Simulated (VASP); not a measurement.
Write the native input for VASP 6.6.1 that does the following.

| Property | Result |
| --- | --- |
| Task | single point |
| Functional | B3LYP |
| Potentials or basis | VASP PAW PBE potentials, release 64 (Se, Ti_sv) |
| Cutoff | 400 eV |
| k mesh | 5 × 5 × 3 |
| Occupations | fermi-dirac, width 0.05 eV |
| Spin | no spin polarisation |
| Dipole correction | no |
| Grid for exact exchange (PRECFOCK) | Normal |
| Further INCAR settings | ALGO = Normal; EDIFF = 1e-06; NBANDS = 19 |

TiSe2:

```
Se Ti
1.0
     3.53600    0.00000    0.00000
    -1.76800    3.06227    0.00000
     0.00000    0.00000    6.00400
Se Ti
2 1
Direct
  0.66667 0.33333 0.74480
  0.33333 0.66667 0.25520
  0.00000 0.00000 0.00000
```

One way to write it, as run:

POSCAR

```
TiSe2
1.0
    3.5360000000      0.0000000000      0.0000000000
   -1.7680000000      3.0622658278      0.0000000000
    0.0000000000      0.0000000000      6.0040000000
Se Ti
2 1
Direct
    0.6666666667      0.3333333333      0.7448000000
    0.3333333333      0.6666666667      0.2552000000
    0.0000000000      0.0000000000      0.0000000000
```

INCAR.step1

```
SYSTEM = TiSe2
ALGO = Normal ; EDIFF = 1E-5
ENCUT = 400 ; GGA = PE
GGA_COMPAT = .False. ; ISIF = 2
ISMEAR = -1 ; LASPH = .True.
LCHARG = .False. ; LREAL = .False.
LWAVE = .True. ; NBANDS = 19
NELM = 120 ; PREC = Accurate
SIGMA = 0.05
```

INCAR.step2

```
SYSTEM = TiSe2
AEXX = 0.2 ; AGGAC = 0.81
AGGAX = 0.72 ; ALDAC = 0.19
ALGO = Normal ; EDIFF = 1E-6
ENCUT = 400 ; GGA = B3
GGA_COMPAT = .False. ; ISIF = 2
ISMEAR = -1 ; ISTART = 1
LASPH = .True. ; LCHARG = .False.
LHFCALC = .True. ; LREAL = .False.
LWAVE = .False. ; NBANDS = 19
NELM = 120 ; PREC = Accurate
PRECFOCK = Normal ; SIGMA = 0.05
```

KPOINTS

```
k-points
0
Gamma
  5 5 3
  0 0 0
```

Potentials or basis: VASP PAW PBE potentials, release 64 (Se, Ti_sv).

Run with:

```bash
$ cat potpaw_PBE.64/Se/POTCAR potpaw_PBE.64/Ti_sv/POTCAR > POTCAR
$ cp INCAR.step1 INCAR
$ mpirun -np 1 vasp_std > vasp.out
$ cp INCAR.step2 INCAR
$ mpirun -np 1 vasp_std > vasp.out
```

It gave:

The pressure is 4.0 GPa and the largest force is 0.152 eV/Å. The band gap on the k mesh is zero (band 12 reaches 5.40 eV, above the bottom of band 13 at 5.23 eV).

Caveat: the k points lie up to 0.41 Å⁻¹ apart; the PAW data sets were made with another functional, which shifts forces and pressure a little; this functional lacks dispersion, which binds the layers, so the pressure and a relaxed spacing across them are unreliable.

It took 9.9 min on 1 thread of Intel(R) Xeon(R) 6975P-C (Granite Rapids), on a shared host, peak memory 0.16 GiB.
